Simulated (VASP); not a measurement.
Write the native input for VASP 6.6.1 that does the following.

| Property | Result |
| --- | --- |
| Task | relaxation of cell and atoms |
| Functional | LDA |
| Potentials or basis | VASP PAW LDA potentials, release 64 (Sc_sv, Ir) |
| Cutoff | 500 eV |
| k mesh | 15 × 15 × 15 |
| Occupations | fermi-dirac, width 0.1 eV |
| Spin | no spin polarisation |
| Dipole correction | no |
| Further INCAR settings | ALGO = Normal; EDIFF = 1e-07; IBRION = 2; EDIFFG = -0.002; NSW = 100; ISIF = 3 |

The structure of ScIr3 lies in POSCAR:

```
ScIr3
1.0
    3.9276704000      0.0000000000      0.0000000000
    0.0000000000      3.9276704000      0.0000000000
    0.0000000000      0.0000000000      3.9276704000
Sc Ir
1 3
Direct
    0.0000000000      0.0000000000      0.0000000000
    0.0000000000      0.5000000000      0.5000000000
    0.5000000000      0.5000000000      0.0000000000
    0.5000000000      0.0000000000      0.5000000000
```

The input as run:

INCAR

```
SYSTEM = ScIr3
PREC = Accurate ; ENCUT = 500
EDIFF = 1E-7 ; ISMEAR = -1
SIGMA = 0.1 ; LREAL = .FALSE.
LASPH = .TRUE. ; NELM = 120
ALGO = Normal ; ISIF = 3
LWAVE = .FALSE. ; LCHARG = .FALSE.
GGA = CA ; IBRION = 2
NSW = 100 ; EDIFFG = -0.002
GGA_COMPAT = .FALSE. ; NELMIN = 4
```

KPOINTS

```
Automatic mesh
0
G
  15 15 15
  0 0 0
```

Potentials or basis: VASP PAW LDA potentials, release 64 (Sc_sv, Ir).

The run is started by

```sh
$ cat potpaw_LDA.64/Sc_sv/POTCAR potpaw_LDA.64/Ir/POTCAR > POTCAR
$ mpirun -np 1 vasp_std > vasp.out
```

Results of the run:

* Relaxed volume: 14.59 Å³/atom
* Relaxed cell: a = 3.879 Å, b = 3.879 Å, c = 3.879 Å, α = 90.00°, β = 90.00°, γ = 90.00°
* Space group after relaxing (to 0.1 Å): Pm-3m (No. 221)
* Energy gained by relaxing: 17.6 meV/atom
* Ionic steps: 7
* Pressure after relaxing: 0.0 GPa
* Band gap on the k mesh: zero (bands 19 and 20 overlap by 2.69 eV)

Caveat: spin-orbit coupling is left out, which moves the levels of the heavy elements.

It took 9.2 min on 1 thread of Intel Xeon 6975P-C, with other jobs on the host, peak memory 0.28 GiB.
